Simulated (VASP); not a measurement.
## ZrO2: single point with LDA

Crystal: ZrO2.

```
CELL_PARAMETERS angstrom
-1.95333 1.95333 5.46473
1.95333 -1.95333 5.46473
1.95333 1.95333 -5.46473
ATOMIC_POSITIONS crystal
Zr 0.00000 0.00000 0.00000
Zr 0.75000 0.25000 0.50000
O 0.79863 0.79863 0.00000
O 0.20137 0.20137 0.00000
O 0.95137 0.45137 0.50000
O 0.54863 0.04863 0.50000
```

This cell differs from its parent crystal: ratio of the length along z to the lengths across it x 1.05, volume and fractional coordinates fixed.

| Property | Result |
| --- | --- |
| Program | VASP 6.6.1 |
| Task | single point |
| Functional | LDA |
| Potentials or basis | VASP PAW LDA potentials, release 64 (Zr_sv, O) |
| Cutoff | 600 eV |
| k mesh | 10 × 10 × 10 |
| Occupations | gaussian, width 0.05 eV |
| Spin | no spin polarisation |

```json
{
  "Pressure": "0.8 GPa",
  "Largest force": "0.605 eV/Å",
  "Band gap on the k mesh": "4.09 eV (least direct gap 4.34 eV)"
}
```

Forces on the atoms (eV/Å):
```
Zr   0.000  0.000  0.000
Zr   0.000  0.000  0.000
O    0.000  0.000  0.605
O    0.000  0.000 -0.605
O    0.000  0.000 -0.605
O    0.000  0.000  0.605
```

Stress tensor (GPa, compression positive):
```
 4.50  0.00  0.00
 0.00  4.50  0.00
 0.00  0.00 -6.52
```

Levels at points of the mesh, in eV from the valence-band top:
```csv
k point,band 22,band 23,band 24,band 25,band 26,band 27
"(0.00, 0.00, 0.00)",-0.31,-0.27,-0.27,4.09,5.06,5.40
"(0.50, 0.00, 0.00)",-0.67,-0.62,-0.31,5.36,5.67,5.96
"(0.50, 0.50, 0.00)",-1.46,-0.07,-0.07,5.25,5.25,5.56
"(0.50, 0.50, 0.50)",-0.57,-0.09,-0.09,4.54,4.54,6.69
```

Wall time 22 min on 1 thread of Oxide Virtual Turin-like Processor, with other jobs on the host, peak memory 0.42 GiB.

Caveat: the stress differs along the axes, from -7 to 5 GPa. A k mesh can miss the band edges.
